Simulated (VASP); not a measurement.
A run of VASP 6.6.1 is set up as follows.

The input POSCAR:

```
AlAs
1.0
    0.0000000000      2.8304000000      2.8304000000
    2.8304000000      0.0000000000      2.8304000000
    2.8304000000      2.8304000000      0.0000000000
Al As
1 1
Direct
    0.0000000000      0.0000000000      0.0000000000
    0.2500000000      0.2650000000      0.2500000000
```

The input INCAR.step1:

```
SYSTEM = AlAs
  ALGO = Normal
  EDIFF = 1E-5
  ENCUT = 550
  GGA = PE
  GGA_COMPAT = .FALSE.
  ISMEAR = -1
  LASPH = .TRUE.
  LCHARG = .FALSE.
  LREAL = .FALSE.
  LWAVE = .TRUE.
  NBANDS = 11
  NELM = 120
  PREC = Accurate
  SIGMA = 0.15
```

INCAR.step2

```
SYSTEM = AlAs
  ALGO = Normal
  EDIFF = 1E-6
  ENCUT = 550
  GGA_COMPAT = .FALSE.
  ISIF = 2
  ISMEAR = -1
  ISTART = 1
  LASPH = .TRUE.
  LCHARG = .FALSE.
  LMIXTAU = .TRUE.
  LREAL = .FALSE.
  LWAVE = .FALSE.
  METAGGA = R2SCAN
  NBANDS = 11
  NELM = 120
  PREC = Accurate
  SIGMA = 0.15
```

KPOINTS

```
Automatic mesh
0
Gamma
  4 4 4
  0.5 0.5 0.5
```

Potentials or basis: VASP PAW PBE potentials, release 64 (Al, As).

Launch:

```console
$ cat potpaw_PBE.64/Al/POTCAR potpaw_PBE.64/As/POTCAR > POTCAR
$ cp INCAR.step1 INCAR
$ mpirun -np 1 vasp_std > vasp.out
$ cp INCAR.step2 INCAR
$ mpirun -np 1 vasp_std > vasp.out
```

Question: What does it give for the pressure?

Answer: 0.8 GPa.

Question: Predict the band gap on the k mesh.

Answer: 2.20 eV (least direct gap 3.39 eV).

Question: What does it give for the largest force?

Answer: 0.577 eV/Å.

Stress tensor (GPa, compression positive):
```
 0.74 -1.19  0.13
-1.19  0.82 -1.19
 0.13 -1.19  0.74
```

Caveat: the PAW data sets were made with another functional, which shifts forces and pressure a little; a shifted mesh leaves out Γ, where band edges can lie. r2SCAN opens gaps a little over a GGA but as a rule still falls short of measured ones.

The r2SCAN single point behind this (2 atoms in its input) took 76 s on one MPI rank of Intel Xeon Platinum 8375C (Ice Lake). The host was shared with other jobs, which can slow a run.
